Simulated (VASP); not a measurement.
# In (Pm-3m) in VASP: notebook

The runs below take In through electric field gradients, with PBE.

Everything below comes from runs of VASP 6.6.1. Logs are shortened: lines on timing, memory, paths and dates and some standing lists are left out, and cuts for length are marked.

## Step 1: The cell of the first run

It takes space group Pm-3m (No. 221, cubic). Conventional cell: a = 3.117 Å, b = 3.117 Å, c = 3.117 Å, α = 90.00°, β = 90.00°, γ = 90.00°. In (site symmetry m-3m) has 6 In at 3.12 Å within 4.1 Å.

## Step 2: Electric field gradients, PBE (volume scaled by 1.03)

INCAR reads:

```
SYSTEM = In
PREC = Accurate
ENCUT = 520
EDIFF = 1E-8
ISMEAR = -1
SIGMA = 0.03
LREAL = .False.
LASPH = .True.
NELM = 80
ALGO = Normal
ISIF = 2
LWAVE = .False.
LCHARG = .False.
GGA = PE
LEFG = .True.
NBANDS = 12
```

KPOINTS reads:

```
regular mesh
0
Gamma
  12 12 12
  0 0 0
```

POSCAR reads:

```
In
1.0
    3.1174074511      0.0000000000      0.0000000000
    0.0000000000      3.1174074511      0.0000000000
    0.0000000000      0.0000000000      3.1174074511
In
1
Direct
    0.0000000000      0.0000000000      0.0000000000
```

Potentials or basis: VASP PAW PBE potentials, release 64 (In_d).

Launch:

```
> cat potpaw_PBE.64/In_d/POTCAR > POTCAR
> mpirun -np 1 vasp_std > vasp.out
```

OUTCAR:

```text
SYSTEM = In
   PREC = Accurate
   ENCUT = 520
   EDIFF = 1E-8
   ISMEAR = -1
   LREAL = .False.
   LASPH = .True.
   NELM = 80
   ISIF = 2
   GGA = PE

 ion  position               nearest neighbor table
   1  0.000  0.000  0.000-

  LATTYP: Found a simple cubic cell.
 ALAT       =     3.1174074511

  Lattice vectors:

 A1 = (   3.1174074511,   0.0000000000,   0.0000000000)
 A2 = (   0.0000000000,   3.1174074511,   0.0000000000)
 A3 = (   0.0000000000,   0.0000000000,   3.1174074511)

Analysis of symmetry for initial positions (statically):
=====================================================================
 Subroutine PRICEL returns:
 Original cell was already a primitive cell.

 Routine SETGRP: Setting up the symmetry group for a
 simple cubic supercell.

 Subroutine GETGRP returns: Found 48 space group operations
 (whereof 48 operations were pure point group operations)
 out of a pool of 48 trial point group operations.

The static configuration has the point symmetry O_h .

Analysis of symmetry for dynamics (positions and initial velocities):
=====================================================================
 Subroutine PRICEL returns:
 Original cell was already a primitive cell.

 Routine SETGRP: Setting up the symmetry group for a
 simple cubic supercell.

 Subroutine GETGRP returns: Found 48 space group operations
 (whereof 48 operations were pure point group operations)
 out of a pool of 48 trial point group operations.

The dynamic configuration has the point symmetry O_h .

 Subroutine INISYM returns: Found 48 space group operations
 (whereof 48 operations are pure point group operations),
 and found     1 'primitive' translations

----------------------------------------------------------------------------------------

                                     Primitive cell

  volume of cell :      30.2957

  direct lattice vectors                    reciprocal lattice vectors
     3.117407451  0.000000000  0.000000000     0.320779371  0.000000000  0.000000000
     0.000000000  3.117407451  0.000000000     0.000000000  0.320779371  0.000000000
     0.000000000  0.000000000  3.117407451     0.000000000  0.000000000  0.320779371
[... 118 lines left out ...]
   NGX = 11   NGY = 11   NGZ = 11

 number of electron      12.9999994 magnetization

 Free energy of the ion-electron system (eV)
  ---------------------------------------------------
  ext. energy  EPLUGINS =         0.00000000
  ---------------------------------------------------
  free energy    TOTEN  =        -2.46301428 eV

  energy without entropy =       -2.46136676  energy(sigma->0) =       -2.46219052

 E-fermi :   5.7732     XC(G=0):  -9.4962

 val. band max:        5.7510842605   @ k =   0.5000   0.5000   0.1667
 cond. band min:       5.8191394607   @ k =   0.5000   0.4167   0.4167
 fundamental gap:      0.0680552002
 Fermi energy:         5.7732330347

 k-point     1 :       0.0000    0.0000    0.0000
  band No.  band energies     occupation
      1      -9.0496      2.00000
      2      -9.0496      2.00000
      3      -8.4429      2.00000
      4      -8.4429      2.00000
      5      -8.4429      2.00000
      6      -2.8435      2.00000
      7      12.7884      0.00000
      8      12.7884      0.00000
      9      12.7884      0.00000
     10      15.9100      0.00000
     11      15.9100      0.00000
     12      16.8677      0.00000
[... 331 lines left out ...]
 k-point    24 :       0.4167    0.3333    0.0000
  band No.  band energies     occupation
      1      -8.8471      2.00000
      2      -8.7854      2.00000
      3      -8.5813      2.00000
      4      -8.5488      2.00000
      5      -8.4056      2.00000
      6       1.6036      2.00000
      7       5.1646      2.00000
      8       7.7253      0.00000
      9      11.9475      0.00000
     10      17.2422      0.00000
     11      19.2634      0.00000
     12      21.0371      0.00000

 [... further k-points ...]
[... 5 lines left out ...]
  --------------------------------------------------------------------------------------
  -------------------------------------------------------------------------------------
  Total       -0.1572473     -0.1572473     -0.1572473      0.0000000     -0.0000000      0.0000000
  in kB       -8.3159705     -8.3159705     -8.3159705      0.0000000     -0.0000000      0.0000000
  external PRESSURE =      -8.3159705 kB  Pullay stress =       0.0000000 kB

 VOLUME and BASIS-vectors are now :
 -----------------------------------------------------------------------------
  energy-cutoff  :      520.00
  volume of cell :       30.30
      direct lattice vectors                 reciprocal lattice vectors
     3.117407451  0.000000000  0.000000000     0.320779371  0.000000000  0.000000000
     0.000000000  3.117407451  0.000000000     0.000000000  0.320779371  0.000000000
     0.000000000  0.000000000  3.117407451     0.000000000  0.000000000  0.320779371

 POSITION                                       TOTAL-FORCE (eV/Angst)
 -----------------------------------------------------------------------------------
      0.00000      0.00000      0.00000         0.000000      0.000000      0.000000
 -----------------------------------------------------------------------------------
    total drift:                                0.000000     -0.000000      0.000000

  FREE ENERGIE OF THE ION-ELECTRON SYSTEM (eV)
  ---------------------------------------------------
  free  energy   TOTEN  =        -2.4630142791 eV

  energy  without entropy=       -2.4613667563  energy(sigma->0) =       -2.46219052

 Electric field gradients (V/A^2)
---------------------------------------------------------------------
 ion       V_xx      V_yy      V_zz      V_xy      V_xz      V_yz
---------------------------------------------------------------------
   1       0.000     0.000     0.000     0.000     0.000     0.000
---------------------------------------------------------------------

 Electric field gradients after diagonalization (V/A^2)
 (convention: |V_zz| > |V_xx| > |V_yy|)
----------------------------------------------------------------------
 ion       V_xx      V_yy      V_zz     asymmetry (V_yy - V_xx)/ V_zz
----------------------------------------------------------------------
   1       0.000     0.000     0.000      -0.246
----------------------------------------------------------------------

           NMR quadrupolar parameters

 Cq : quadrupolar parameter    Cq=e*Q*V_zz/h
 eta: asymmetry parameters     (V_yy - V_xx)/ V_zz
 Q  : nuclear electric quadrupole moment in mb (millibarn)
----------------------------------------------------------------------
 ion       Cq(MHz)       eta       Q (mb)
----------------------------------------------------------------------
   1       0.000      -0.246       1.000
----------------------------------------------------------------------
```

stdout:

```text
POSCAR found type information on POSCAR In
 POSCAR found :  1 types and       1 ions
 scaLAPACK will be used
 LDA part: xc-table for (Slater+PW92), standard interpolation
 POSCAR, INCAR and KPOINTS ok, starting setup
 FFT: planning ... GRIDC
 FFT: planning ... GRID_SOFT
 FFT: planning ... GRID
 WAVECAR not read
 entering main loop
ion   1
```

Wall time 11 s (1 thread of Intel Xeon 6975P-C (Granite Rapids), shared host); peak memory 0.15 GiB.

What came out:

```
Free energy : -2.4630 eV
Pressure    : -0.8 GPa
```

Caveat: without QUAD_EFG the Cq values of the log hold for a quadrupole moment of 1 mb, not for the nuclei; spin-orbit coupling is left out, which moves the levels of the heavy elements.

## Step 3: Electric field gradients, PBE (volume scaled by 1.06)

INCAR reads:

```
SYSTEM = In
PREC = Accurate ; ENCUT = 520
EDIFF = 1E-8 ; ISMEAR = -1
SIGMA = 0.03 ; LREAL = .False.
LASPH = .True. ; NELM = 80
ALGO = Normal ; ISIF = 2
LWAVE = .False. ; LCHARG = .False.
GGA = PE ; LEFG = .True.
NBANDS = 12
```

KPOINTS reads:

```
Automatic mesh
0
Gamma
  12 12 12
  0 0 0
```

POSCAR reads:

```
In
1.0
    3.1473843617      0.0000000000      0.0000000000
    0.0000000000      3.1473843617      0.0000000000
    0.0000000000      0.0000000000      3.1473843617
In
1
Direct
    0.0000000000      0.0000000000      0.0000000000
```

Potentials or basis: VASP PAW PBE potentials, release 64 (In_d).

Launch:

```
> cat potpaw_PBE.64/In_d/POTCAR > POTCAR
> mpirun -np 1 vasp_std > vasp.out
```

OUTCAR:

```text
SYSTEM = In
   PREC = Accurate
   ENCUT = 520
   EDIFF = 1E-8
   ISMEAR = -1
   LREAL = .False.
   LASPH = .True.
   NELM = 80
   ISIF = 2
   GGA = PE

 ion  position               nearest neighbor table
   1  0.000  0.000  0.000-

  LATTYP: Found a simple cubic cell.
 ALAT       =     3.1473843617

  Lattice vectors:

 A1 = (   3.1473843617,   0.0000000000,   0.0000000000)
 A2 = (   0.0000000000,   3.1473843617,   0.0000000000)
 A3 = (   0.0000000000,   0.0000000000,   3.1473843617)

[... 564 lines left out ...]
    total drift:                                0.000000     -0.000000      0.000000

  FREE ENERGIE OF THE ION-ELECTRON SYSTEM (eV)
  ---------------------------------------------------
  free  energy   TOTEN  =        -2.4570186053 eV

  energy  without entropy=       -2.4550335667  energy(sigma->0) =       -2.45602609

 Electric field gradients (V/A^2)
---------------------------------------------------------------------
 ion       V_xx      V_yy      V_zz      V_xy      V_xz      V_yz
---------------------------------------------------------------------
   1       0.000     0.000     0.000     0.000    -0.000    -0.000
---------------------------------------------------------------------

 Electric field gradients after diagonalization (V/A^2)
 (convention: |V_zz| > |V_xx| > |V_yy|)
----------------------------------------------------------------------
 ion       V_xx      V_yy      V_zz     asymmetry (V_yy - V_xx)/ V_zz
----------------------------------------------------------------------
   1       0.000     0.000     0.000      -0.084
----------------------------------------------------------------------

           NMR quadrupolar parameters

 Cq : quadrupolar parameter    Cq=e*Q*V_zz/h
 eta: asymmetry parameters     (V_yy - V_xx)/ V_zz
 Q  : nuclear electric quadrupole moment in mb (millibarn)
----------------------------------------------------------------------
 ion       Cq(MHz)       eta       Q (mb)
----------------------------------------------------------------------
   1       0.000      -0.084       1.000
----------------------------------------------------------------------
```

OSZICAR:

```text
N       E                     dE             d eps       ncg     rms          rms(c)
DAV:   1     0.805909110286E+02    0.80591E+02   -0.63269E+03  2040   0.128E+03
DAV:   2     0.172774013273E+01   -0.78863E+02   -0.77039E+02  2116   0.289E+02
DAV:   3    -0.236836143105E+01   -0.40961E+01   -0.40658E+01  2408   0.669E+01
DAV:   4    -0.247161543914E+01   -0.10325E+00   -0.10321E+00  2532   0.108E+01
DAV:   5    -0.247576408320E+01   -0.41486E-02   -0.41485E-02  2788   0.186E+00    0.199E+00
DAV:   6    -0.245892747111E+01    0.16837E-01   -0.33476E-02  2472   0.350E+00    0.983E-01
DAV:   7    -0.245695274484E+01    0.19747E-02   -0.10242E-02  2580   0.176E+00    0.228E-01
DAV:   8    -0.245700375972E+01   -0.51015E-04   -0.87433E-04  2364   0.446E-01    0.280E-02
DAV:   9    -0.245701630901E+01   -0.12549E-04   -0.22333E-05  2552   0.554E-02    0.168E-02
DAV:  10    -0.245701843187E+01   -0.21229E-05   -0.32364E-06  2212   0.177E-02    0.344E-03
DAV:  11    -0.245701874376E+01   -0.31189E-06   -0.16746E-07  3088   0.463E-03    0.140E-03
DAV:  12    -0.245701862310E+01    0.12067E-06   -0.17643E-08  2156   0.186E-03    0.573E-04
DAV:  13    -0.245701860324E+01    0.19855E-07   -0.40930E-10  1228   0.327E-04    0.156E-04
DAV:  14    -0.245701860530E+01   -0.20607E-08   -0.10351E-10  1160   0.167E-04
   1 F= -.24570186E+01 E0= -.24560261E+01  d E =-.198504E-02
```

Run time: 9.7 s. Hardware: 1 thread of Intel Xeon 6975P-C (Granite Rapids), shared host; peak memory 0.15 GiB.

Results:

- Free energy: -2.4570 eV
- Pressure: -1.4 GPa

Caveat: without QUAD_EFG the Cq values of the log hold for a quadrupole moment of 1 mb, not for the nuclei; spin-orbit coupling is left out, which moves the levels of the heavy elements.
